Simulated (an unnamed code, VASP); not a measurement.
# Pt: VASP beside the unnamed code

File INCAR:

```
ALGO = Fast ; EDIFF = 1E-6
ENCUT = 520 ; GGA = PS
ISIF = 2 ; ISMEAR = 0
LASPH = T ; LCHARG = T
LELF = T ; LREAL = F
LVHAR = T ; LWAVE = F
NBANDS = 11 ; NELM = 100
PREC = Accurate ; SIGMA = 0.15
```

The input KPOINTS:

```
k-points
0
Gamma
  22 22 22
```

The input POSCAR:

```
Pt
1.0
   -1.6317466000      1.6317466000      1.5842200000
    1.6317466000     -1.6317466000      1.5842200000
    1.6317466000      1.6317466000     -1.5842200000
Pt
1
Direct
    0.0000000000      0.0000000000      0.0000000000
```

Input for the unnamed code:

```yaml
crystal:
  lattice:
    - [-1.6317466, 1.6317466, 1.58422]
    - [1.6317466, -1.6317466, 1.58422]
    - [1.6317466, 1.6317466, -1.58422]
  atoms:
    - { symbol: Pt, position: [0.0, 0.0, 0.0] }
basis:
  ecutwfc: 420
kpoints:
  mp_grid: { grid: [22, 22, 22] }
hamiltonian:
  xc: pbesol
scf:
  occupations: { method: gaussian, width: 0.15 }
output:
  forces: true
  stress: true
  eigenvalues: true
```

Change from the starting cell: strain +0.030 along x and y, +0.000 along z, atoms carried along.

Alike in both runs: task single point; functional PBEsol; k mesh 22 × 22 × 22; occupations gaussian, width 0.15 eV; no spin polarisation.

|  | VASP | unnamed code |
| --- | --- | --- |
| version | VASP 6.6.1 | unnamed code |
| potentials or method | VASP PAW PBE potentials, release 64 (Pt) | scalar-relativistic, plane waves, PAW |
| plane-wave cutoff (eV) | 520 | 420 |
| valence electrons in the cell | 10 | 18 |

```csv
,VASP,unnamed code,unnamed code less VASP
gap on the k mesh at the Fermi level (eV),none,none,-
pressure (GPa),-22.0,-21.7,+0.30
"traceless stress, the component that is largest in VASP (GPa)",-1.69,-1.70,-0.011
```

VASP's potentials were made for PBE, not for PBEsol. A gap of «none» marks a metal or a gap that the smearing closes. The functional is the same, so the differences come from potentials, cutoffs and numerics. VASP's potentials hold 10 valence electrons a cell and the unnamed code's 18, so a difference there can come from the potentials and not from the codes.

Neither program's run includes spin-orbit coupling.

Cost of the runs:

|  | VASP | unnamed code |
| --- | --- | --- |
| wall time | not given | 9.7 s |
| run on | 1 core | 1 thread |
| processor | AMD EPYC 9R45 (Zen 5) | Intel Xeon Platinum 8259CL (Skylake/Cascade Lake) |
| launch command | `mpirun -np 1 vasp_std > vasp.out` | `dft run input.yaml --threads 1 --pin off --max-ram 2560MiB --backend cpu --events-out ev --progress --plain --runs-dir out` |

Each run was timed once on a shared host, so it is rough. A run may also have computed things that aren't shown. The unnamed code was a development build.
